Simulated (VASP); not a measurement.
# Fe (Im-3m) in VASP: notebook

Runs on Fe. Level: LDA. Tasks: single point.

All numbers are computed with VASP 6.6.1; they aren't measurements. Logs are shortened: lines on timing, memory, paths and dates and some standing lists are left out, and cuts for length are marked.

### 1 The cell of the first run

It takes space group Im-3m (No. 229, cubic). The conventional cell has a = 2.700 Å, b = 2.700 Å, c = 2.700 Å, α = 90.00°, β = 90.00°, γ = 90.00°. Within 3.1 Å of Fe (site symmetry m-3m) lie 14 Fe at 2.34 to 2.70 Å.

### 2 Single point, LDA

File INCAR:

```
SYSTEM = Fe
PREC = Accurate
ENCUT = 520
EDIFF = 1E-6
ISMEAR = -1
SIGMA = 0.1
LREAL = .FALSE.
LASPH = .TRUE.
NELM = 60
ALGO = Normal
ISIF = 2
LWAVE = .FALSE.
LCHARG = .FALSE.
NBANDS = 10
```

File KPOINTS:

```
regular mesh
0
G
  27 27 27
  0 0 0
```

File POSCAR:

```
Fe
1.0
   -1.3498227877      1.3498227877      1.3498227877
    1.3498227877     -1.3498227877      1.3498227877
    1.3498227877      1.3498227877     -1.3498227877
Fe
1
Direct
    0.0000000000      0.0000000000      0.0000000000
```

Potentials or basis: VASP PAW LDA potentials, release 64 (Fe).

On the command line:

```console
cat potpaw_LDA.64/Fe/POTCAR > POTCAR
mpirun -np 1 vasp_std > vasp.out
```

OUTCAR:

```text
SYSTEM = Fe
   PREC = Accurate
   ENCUT = 520
   EDIFF = 1E-6
   ISMEAR = -1
   LREAL = .FALSE.
   LASPH = .TRUE.
   NELM = 60
   ISIF = 2

 ion  position               nearest neighbor table
   1  0.000  0.000  0.000-

  LATTYP: Found a body centered cubic cell.
 ALAT       =     2.6996455754

  Lattice vectors:

 A1 = (  -1.3498227877,   1.3498227877,   1.3498227877)
 A2 = (   1.3498227877,  -1.3498227877,   1.3498227877)
 A3 = (   1.3498227877,   1.3498227877,  -1.3498227877)

Analysis of symmetry for initial positions (statically):
=====================================================================
 Subroutine PRICEL returns:
 Original cell was already a primitive cell.

 Routine SETGRP: Setting up the symmetry group for a
 body centered cubic supercell.

 Subroutine GETGRP returns: Found 48 space group operations
 (whereof 48 operations were pure point group operations)
 out of a pool of 48 trial point group operations.

The static configuration has the point symmetry O_h .

Analysis of symmetry for dynamics (positions and initial velocities):
=====================================================================
 Subroutine PRICEL returns:
 Original cell was already a primitive cell.

 Routine SETGRP: Setting up the symmetry group for a
 body centered cubic supercell.

 Subroutine GETGRP returns: Found 48 space group operations
 (whereof 48 operations were pure point group operations)
 out of a pool of 48 trial point group operations.

The dynamic configuration has the point symmetry O_h .

 Subroutine INISYM returns: Found 48 space group operations
 (whereof 48 operations are pure point group operations),
 and found     1 'primitive' translations

----------------------------------------------------------------------------------------

                                     Primitive cell

  volume of cell :       9.8376

  direct lattice vectors                    reciprocal lattice vectors
    -1.349822788  1.349822788  1.349822788     0.000000000  0.370418995  0.370418995
     1.349822788 -1.349822788  1.349822788     0.370418995  0.000000000  0.370418995
     1.349822788  1.349822788 -1.349822788     0.370418995  0.370418995  0.000000000

  length of vectors
     2.337961650  2.337961650  2.337961650     0.523851566  0.523851566  0.523851566

  position of ions in fractional coordinates (direct lattice)
     0.000000000  0.000000000  0.000000000

  ion indices of the primitive-cell ions
   primitive index   ion index
                 1           1

----------------------------------------------------------------------------------------

 KPOINTS: regular mesh

Automatic generation of k-mesh.
 Grid dimensions read from file:
 generate k-points for:   27   27   27

 Generating k-lattice:

  Cartesian coordinates                     Fractional coordinates (reciprocal lattice)
     0.000000000  0.013719222  0.013719222     0.037037037  0.000000000  0.000000000
     0.013719222  0.000000000  0.013719222     0.000000000  0.037037037  0.000000000
     0.013719222  0.013719222  0.000000000     0.000000000  0.000000000  0.037037037

  Length of vectors
     0.019401910  0.019401910  0.019401910

  Shift w.r.t. Gamma in fractional coordinates (k-lattice)
     0.000000000  0.000000000  0.000000000

 Subroutine IBZKPT returns following result:
 ===========================================

 Found    560 irreducible k-points:

 Following reciprocal coordinates:
            Coordinates               Weight
  0.000000  0.000000  0.000000      1.000000
  0.037037  0.000000  0.000000     12.000000
  0.074074  0.000000  0.000000     12.000000
  0.111111  0.000000  0.000000     12.000000
  0.148148  0.000000  0.000000     12.000000
  0.185185  0.000000  0.000000     12.000000
[... 16 lines left out ...]
  0.333333  0.037037  0.000000     48.000000
  0.370370  0.037037  0.000000     48.000000
 [... further k-points ...]
   k-points           NKPTS =    560   k-points in BZ     NKDIM =    560   number of bands    NBANDS=     10
   number of dos      NEDOS =    301   number of ions     NIONS =      1
   total plane-waves  NPLWV =   5832
   dimension x,y,z NGX =    18 NGY =   18 NGZ =   18
   dimension x,y,z NGXF=    36 NGYF=   36 NGZF=   36
   ions per type =               1
   NGX,Y,Z   is equivalent  to a cutoff of  12.80, 12.80, 12.80 a.u.
   NGXF,Y,Z  is equivalent  to a cutoff of  25.60, 25.60, 25.60 a.u.
 SYSTEM =  Fe
   PREC   = accura    normal or accurate (medium, high low for compatibility)
   ISTART =      0    job   : 0-new  1-cont  2-samecut
   ICHARG =      2    charge: 1-file 2-atom 10-const
   ISPIN  =      1    spin polarized calculation?
   LNONCOLLINEAR =      F non collinear calculations
   LSORBIT =      F    spin-orbit coupling
   LASPH  =      T    aspherical Exc in radial PAW
   ENCUT  =  520.0 eV  38.22 Ry    6.18 a.u.   4.35  4.35  4.35*2*pi/ulx,y,z
   NELM   =     60;   NELMIN=  2; NELMDL= -5     # of ELM steps
   EDIFF  = 0.1E-05   stopping-criterion for ELM
   LREAL  =      F    real-space projection
   EDIFFG = 0.1E-04   stopping-criterion for IOM
   NSW    =      0    number of steps for IOM
   IBRION =     -1    ionic relax: 0-MD 1-quasi-New 2-CG
   NFREE  =      0    steps in history (QN), initial steepest desc. (CG)
   ISIF   =      2    stress and relaxation
   ISYM   =      2    0-nonsym 1-usesym 2-fastsym
   POTIM  = 0.5000    time-step for ionic-motion
   TEBEG  =    0.0;   TEEND  =   0.0 temperature during run
   PSTRESS=    0.0 pullay stress
   NELECT =       8.0000    total number of electrons
   NUPDOWN=      -1.0000    fix difference up-down
   EMIN   =  10.00;   EMAX   =-10.00  energy-range for DOS
   EFERMI =   0.00;   METHOD = LEGACY
   ISMEAR =    -1;   SIGMA  =   0.10  broadening in eV -4-tet -1-fermi 0-gaus
   EFERMI_NEDOS =   21; number of points for ismear=-14 and -15
   IALGO  =     38    algorithm
   IMIX   =      4    mixing-type and parameters
     AMIX     =   0.40;   BMIX     =  1.00
     AMIX_MAG =   1.60;   BMIX_MAG =  1.00
  volume/ion in A,a.u.               =       9.84        66.39
  Fermi-wavevector in a.u.,A,eV,Ry     =   1.528064  2.887621 31.769306  2.334978
  Thomas-Fermi vector in A             =   2.635874
   LORBIT       =      0    0 simple, 1 ext, 2 COOP (PROOUT), +10 PAW based schemes
   GGA     = CA    functional components
   LHFCALC =     F    Hartree Fock is set to
   AEXX    =    0.0000 exact exchange contribution
   IVDW    =     0    specifies the selected vdW correction
   LEPSILON=     F    determine dielectric tensor
   LRPA    =     F    only Hartree local field effects (RPA)
 non-spin polarized calculation
  energy-cutoff  :      520.00
  volume of cell :        9.84
 maximum number of plane-waves:       276
 NGX is ok and might be reduce to    18
   NGX =  9   NGY =  9   NGZ =  9

 number of electron       8.0000003 magnetization

 Free energy of the ion-electron system (eV)
  ---------------------------------------------------
  ext. energy  EPLUGINS =         0.00000000
  ---------------------------------------------------
  free energy    TOTEN  =        -9.02858521 eV

  energy without entropy =       -8.93118490  energy(sigma->0) =       -8.97988506

 E-fermi :   7.3299     XC(G=0): -14.2755

 val. band max:        7.3264450873   @ k =   0.1852   0.1852   0.1111
 cond. band min:       7.3307694636   @ k =   0.1852   0.0370   0.0370
 fundamental gap:      0.0043243763
 Fermi energy:         7.3298783544

 k-point     1 :       0.0000    0.0000    0.0000
  band No.  band energies     occupation
      1      -1.8884      2.00000
      2       5.3726      2.00000
      3       5.3726      2.00000
      4       5.3726      2.00000
      5       7.2681      1.29954
      6       7.2681      1.29954
      7      33.6942      0.00000
      8      33.6942      0.00000
      9      33.6942      0.00000
     10      39.9533      0.00000

 k-point     2 :       0.0370    0.0000    0.0000
  band No.  band energies     occupation
      1      -1.8242      2.00000
      2       5.3514      2.00000
      3       5.3705      2.00000
      4       5.4118      2.00000
      5       7.2449      1.40114
      6       7.2697      1.29207
      7      33.3519      0.00000
      8      33.6328      0.00000
      9      33.6834      0.00000
     10      39.7276      0.00000

 k-point     3 :       0.0741    0.0000    0.0000
  band No.  band energies     occupation
      1      -1.6333      2.00000
      2       5.2893      2.00000
      3       5.3616      2.00000
      4       5.5284      2.00000
      5       7.1818      1.62947
      6       7.2749      1.26827
      7      32.4489      0.00000
      8      33.4205      0.00000
      9      33.6530      0.00000
     10      39.3145      0.00000

 k-point     4 :       0.1111    0.0000    0.0000
  band No.  band energies     occupation
      1      -1.3220      2.00000
      2       5.1905      2.00000
      3       5.3386      2.00000
      4       5.7185      2.00000
      5       7.0971      1.82233
      6       7.2842      1.22460
      7      31.1854      0.00000
      8      33.0038      0.00000
      9      33.6082      0.00000
     10      39.0757      0.00000

 k-point     5 :       0.1481    0.0000    0.0000
  band No.  band energies     occupation
      1      -0.9015      2.00000
      2       5.0617      2.00000
      3       5.2940      2.00000
      4       5.9759      2.00000
      5       7.0168      1.91633
      6       7.2984      1.15605
      7      29.6958      0.00000
      8      32.3750      0.00000
      9      33.5554      0.00000
     10      38.0433      0.00000

 k-point     6 :       0.1852    0.0000    0.0000
  band No.  band energies     occupation
      1      -0.3905      2.00000
      2       4.9112      2.00000
      3       5.2287      2.00000
      4       6.2915      1.99994
      5       6.9654      1.94909
      6       7.3183      1.05797
      7      28.0650      0.00000
      8      31.5967      0.00000
      9      33.5004      0.00000
     10      36.7223      0.00000

 k-point     7 :       0.2222    0.0000    0.0000
  band No.  band energies     occupation
      1       0.1807      2.00000
      2       4.7480      2.00000
      3       5.1646      2.00000
      4       6.6534      1.99770
      5       6.9558      1.95361
      6       7.3440      0.92956
      7      26.3556      0.00000
      8      30.7550      0.00000
      9      33.4476      0.00000
     10      35.4592      0.00000

 k-point     8 :       0.2593    0.0000    0.0000
  band No.  band energies     occupation
      1       0.7637      2.00000
      2       4.5814      2.00000
      3       5.1526      2.00000
      4       6.9862      1.93767
      5       7.0463      1.88911
      6       7.3751      0.77760
      7      24.6188      0.00000
      8      29.9199      0.00000
      9      33.3995      0.00000
     10      34.2722      0.00000

 k-point     9 :       0.2963    0.0000    0.0000
  band No.  band energies     occupation
      1       1.2873      2.00000
      2       4.4205      2.00000
      3       5.2683      2.00000
      4       7.0454      1.89009
      5       7.4103      0.61841
      6       7.4518      0.45598
      7      22.8992      0.00000
      8      29.1401      0.00000
      9      33.1822      0.00000
     10      33.3581      0.00000
[... 118 lines left out ...]
 k-point    19 :       0.1852    0.0370    0.0000
  band No.  band energies     occupation
      1      -0.0674      2.00000
      2       4.8323      2.00000
      3       5.1584      2.00000
      4       6.5124      1.99944
      5       6.9328      1.96298
      6       7.3489      0.90533
      7      27.2285      0.00000
      8      30.8055      0.00000
      9      33.6577      0.00000
     10      35.6793      0.00000

 k-point    20 :       0.2222    0.0370    0.0000
  band No.  band energies     occupation
      1       0.5160      2.00000
      2       4.6664      2.00000
      3       5.1078      2.00000
      4       6.8893      1.97589
      5       6.9501      1.95616
      6       7.3807      0.75100
      7      25.5069      0.00000
      8      30.0103      0.00000
      9      33.4329      0.00000
     10      34.6822      0.00000

 k-point    21 :       0.2593    0.0370    0.0000
  band No.  band energies     occupation
      1       1.0787      2.00000
      2       4.5022      2.00000
      3       5.1403      2.00000
      4       6.9882      1.93646
      5       7.3050      1.12383
      6       7.4184      0.58413
      7      23.7762      0.00000
      8      29.2415      0.00000
      9      32.9182      0.00000
     10      34.0540      0.00000

 k-point    22 :       0.2963    0.0370    0.0000
  band No.  band energies     occupation
      1       1.5421      2.00000
      2       4.3480      2.00000
      3       5.3335      2.00000
      4       7.0604      1.87338
      5       7.4548      0.44564
      6       7.7218      0.03895
      7      22.0818      0.00000
      8      28.5373      0.00000
      9      32.1275      0.00000
     10      33.8063      0.00000

 k-point    23 :       0.3333    0.0370    0.0000
  band No.  band energies     occupation
      1       1.8451      2.00000
      2       4.2115      2.00000
      3       5.7308      2.00000
      4       7.1434      1.73176
      5       7.5005      0.30720
      6       8.1207      0.00073
      7      20.4708      0.00000
      8      27.9263      0.00000
      9      31.3336      0.00000
     10      33.6936      0.00000

 k-point    24 :       0.3704    0.0370    0.0000
  band No.  band energies     occupation
      1       1.9937      2.00000
      2       4.0988      2.00000
      3       6.2762      1.99995
      4       7.2239      1.48542
      5       7.5625      0.17793
      6       8.4855      0.00002
      7      19.0030      0.00000
      8      27.4298      0.00000
      9      30.6530      0.00000
     10      33.6280      0.00000

 [... further k-points ...]
[... 5 lines left out ...]
  --------------------------------------------------------------------------------------
  -------------------------------------------------------------------------------------
  Total       -0.0105383     -0.0105383     -0.0105383      0.0000000     -0.0000000      0.0000000
  in kB       -1.7162860     -1.7162860     -1.7162860      0.0000000     -0.0000000      0.0000000
  external PRESSURE =      -1.7162860 kB  Pullay stress =       0.0000000 kB

 VOLUME and BASIS-vectors are now :
 -----------------------------------------------------------------------------
  energy-cutoff  :      520.00
  volume of cell :        9.84
      direct lattice vectors                 reciprocal lattice vectors
    -1.349822788  1.349822788  1.349822788     0.000000000  0.370418995  0.370418995
     1.349822788 -1.349822788  1.349822788     0.370418995  0.000000000  0.370418995
     1.349822788  1.349822788 -1.349822788     0.370418995  0.370418995  0.000000000

 POSITION                                       TOTAL-FORCE (eV/Angst)
 -----------------------------------------------------------------------------------
      0.00000      0.00000      0.00000         0.000000     -0.000000     -0.000000
 -----------------------------------------------------------------------------------
    total drift:                                0.000000      0.000000      0.000000

  FREE ENERGIE OF THE ION-ELECTRON SYSTEM (eV)
  ---------------------------------------------------
  free  energy   TOTEN  =        -9.0285852066 eV

  energy  without entropy=       -8.9311849037  energy(sigma->0) =       -8.97988506
```

It took 31 s on 1 thread of Intel Xeon Platinum 8488C (Sapphire Rapids), shared host; peak memory 0.16 GiB.

What came out:

| Quantity | Value |
| --- | --- |
| Free energy | -9.0286 eV |
| Pressure | -0.2 GPa |
| Band gap on the k mesh | zero (band 4 reaches 8.48 eV, above the bottom of band 5 at 6.19 eV) |

Caveat: the run has no spin polarisation. Spin polarisation is off, so any magnetic state and its effect on volume and gap are missing.

### 3 Single point, LDA

File INCAR:

```
  ALGO = Normal
  EDIFF = 1E-6
  ENCUT = 520
  ISIF = 2
  ISMEAR = -1
  LASPH = T
  LCHARG = F
  LREAL = F
  LWAVE = F
  NBANDS = 10
  NELM = 60
  PREC = Accurate
  SIGMA = 0.1
```

File KPOINTS:

```
k-points
0
Gamma
  27 27 27
```

POSCAR is that of step 2.

Potentials or basis: VASP PAW LDA potentials, release 64 (Fe).

On the command line:

```console
cat potpaw_LDA.64/Fe/POTCAR > POTCAR
mpirun -np 1 vasp_std > vasp.out
```

Wall time 30 s (1 thread of Intel Xeon Platinum 8488C (Sapphire Rapids), shared host); peak memory 0.16 GiB.

The run converged. Its results:

```yaml
Free_energy: -9.0286 eV
Pressure: -0.2 GPa
Band_gap_on_the_k_mesh: zero (band 4 reaches 8.48 eV, above the bottom of band 5 at 6.19 eV)
```

Levels at points of the mesh, in eV from the Fermi level:
| k point | band 1 | band 2 | band 3 | band 4 | band 5 | band 6 | band 7 | band 8 | band 9 |
| --- | --- | --- | --- | --- | --- | --- | --- | --- | --- |
| (0.00, 0.00, 0.00) | -9.22 | -1.96 | -1.96 | -1.96 | -0.06 | -0.06 | 26.36 | 26.36 | 26.36 |

Caveat: the run has no spin polarisation.

### 4 Single point, LDA (volume scaled by 1.04)

File INCAR:

```
SYSTEM = Fe
PREC     = Accurate       ! precision mode
ENCUT    = 520            ! plane-wave cutoff, eV
EDIFF    = 1E-7           ! SCF threshold, eV
ISMEAR   = -1             ! smearing method
SIGMA    = 0.1            ! smearing width, eV
LREAL    = .FALSE.        ! projectors in reciprocal space
LASPH    = .TRUE.         ! aspherical terms in the spheres
NELM     = 100            ! most SCF steps
ALGO     = Normal         ! electronic algorithm
ISIF     = 2              ! what is computed and relaxed
LWAVE    = .FALSE.        ! write WAVECAR
LCHARG   = .FALSE.        ! write CHGCAR
NBANDS   = 10             ! bands
```

File KPOINTS:

```
Automatic mesh
0
G
  27 27 27
  0 0 0
```

File POSCAR:

```
Fe
1.0
   -1.3675856508      1.3675856508      1.3675856508
    1.3675856508     -1.3675856508      1.3675856508
    1.3675856508      1.3675856508     -1.3675856508
Fe
1
Direct
    0.0000000000      0.0000000000      0.0000000000
```

On the command line:

```console
cat potpaw_LDA.64/Fe/POTCAR > POTCAR
mpirun -np 1 vasp_std > vasp.out
```

Run time: 30 s. Hardware: 1 thread of Intel Xeon Platinum 8488C (Sapphire Rapids), shared host; peak memory 0.17 GiB.

Results (log left out):

* Free energy: -9.0136 eV
* Pressure: -11.6 GPa
* Band gap on the k mesh: zero (band 4 reaches 7.94 eV, above the bottom of band 5 at 5.79 eV)

Levels at points of the mesh, in eV from the Fermi level:
```
           k point  band 1  band 2  band 3  band 4  band 5  band 6  band 7  band 8
(0.00, 0.00, 0.00)   -8.98   -1.85   -1.85   -1.85   -0.05   -0.05   25.98   25.98
```

Caveat: the run has no spin polarisation. Spin polarisation is off, so any magnetic state and its effect on volume and gap are missing.

### 5 Single point, LDA (volume scaled by 1.08)

File INCAR:

```
SYSTEM = Fe
PREC = Accurate ; ENCUT = 520
EDIFF = 1E-7 ; ISMEAR = -1
SIGMA = 0.1 ; LREAL = .FALSE.
LASPH = .TRUE. ; NELM = 100
ALGO = Normal ; ISIF = 2
LWAVE = .FALSE. ; LCHARG = .FALSE.
NBANDS = 10
```

KPOINTS is that of step 4.

File POSCAR:

```
Fe
1.0
   -1.3848986995      1.3848986995      1.3848986995
    1.3848986995     -1.3848986995      1.3848986995
    1.3848986995      1.3848986995     -1.3848986995
Fe
1
Direct
    0.0000000000      0.0000000000      0.0000000000
```

On the command line:

```console
cat potpaw_LDA.64/Fe/POTCAR > POTCAR
mpirun -np 1 vasp_std > vasp.out
```

Wall time 32 s (1 thread of Intel Xeon Platinum 8488C (Sapphire Rapids), shared host); peak memory 0.17 GiB.

It converged, with:

```yaml
Free_energy: -8.9736 eV
Pressure: -20.7 GPa
Band_gap_on_the_k_mesh: zero (band 4 reaches 7.45 eV, above the bottom of band 5 at 5.41 eV)
```

Levels at points of the mesh, in eV from the Fermi level:
| k point | band 2 | band 3 | band 4 | band 5 | band 6 | band 7 |
| --- | --- | --- | --- | --- | --- | --- |
| (0.00, 0.00, 0.00) | -1.75 | -1.75 | -1.75 | -0.05 | -0.05 | 25.60 |

Caveat: the run has no spin polarisation. Spin polarisation is off, so any magnetic state and its effect on volume and gap are missing.

### 6 The runs side by side

| cell | gap on the mesh (eV) | pressure (GPa) |
| --- | --- | --- |
| a = 2.338 Å, angles 109.5°, 1 atom | none | -0.2 |
| a = 2.369 Å, angles 109.5°, 1 atom | none | -11.6 |
| a = 2.399 Å, angles 109.5°, 1 atom | none | -20.7 |

Alike in all rows: task single point; level LDA; potentials or basis VASP PAW LDA potentials, release 64 (Fe); no spin polarisation; k mesh 27 × 27 × 27; cutoff (eV) 520; smearing fermi-dirac 0.1 eV.

Caveats: the run has no spin polarisation.

Absolute energies hang on the potentials; compare differences alone.
